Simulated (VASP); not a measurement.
Crystal: K3TbTe2.

```
K Tb Te
1.0
     6.51417    0.00000    0.00000
    -3.25708    5.64143    0.00000
     0.00000    0.00000    5.13480
K Tb Te
3 1 2
Cartesian
  3.2571 0.0000 2.5674
  1.6285 2.8207 2.5674
  -1.6285 2.8207 2.5674
  0.0000 0.0000 0.0000
  0.0000 3.7610 0.0000
  3.2571 1.8805 0.0000
```

The cell was generated, and may not be a known phase.

```yaml
Program: VASP 6.6.1
Task: relaxation of cell and atoms
Functional: PBE
Potentials_or_basis: VASP PAW PBE potentials, release 64 (K_sv, Tb_3, Te), 4f in core
Cutoff: 500 eV
k_mesh: 3 × 3 × 4
Occupations: gaussian, width 0.1 eV
Spin: no spin polarisation
```

At the start: pressure 5.6 GPa; volume 31.45 Å³/atom.

Problem. Where does the relaxation end?

Solution. Over 3 steps the energy falls by 100.2 meV/atom and the volume is 37.05 Å³/atom (+17.8 %); space group P6/mmm (No. 191, to 0.1 Å) before and after.

The path:
```tsv
step	energy change (eV)	largest force (eV/Å)	pressure (GPa)	volume (Å³)
1	0.0000	0.0000	5.64	188.70
2	-0.6002	0.0000	0.17	220.41
3	-0.6013	0.0000	-0.03	222.29
```

Final structure:
```cif
data_structure
_symmetry_space_group_name_H-M 'P 1'
_symmetry_Int_Tables_number 1
_cell_length_a 6.7665
_cell_length_b 6.7665
_cell_length_c 5.6060
_cell_angle_alpha 90.000
_cell_angle_beta 90.000
_cell_angle_gamma 120.000
_cell_volume 222.29
loop_
_atom_site_label
_atom_site_type_symbol
_atom_site_fract_x
_atom_site_fract_y
_atom_site_fract_z
_atom_site_occupancy
K1 K 0.50000 0.00000 0.50000 1
K2 K 0.50000 0.50000 0.50000 1
K3 K 0.00000 0.50000 0.50000 1
Tb1 Tb 0.00000 0.00000 0.00000 1
Te1 Te 0.33333 0.66667 0.00000 1
Te2 Te 0.66667 0.33333 0.00000 1
```

Caveat: the k points lie up to 0.36 Å⁻¹ apart in the final cell; the volume moved by over 15 % at a fixed basis, so the end points are rough.

Timing: the PBE cell relaxation behind this (6 atoms in its input) took 5.1 min of wall time on one MPI rank of AMD EPYC 7571. The command was `mpirun -np 1 vasp_std > vasp.out`. The host was shared with other jobs, which can slow a run.
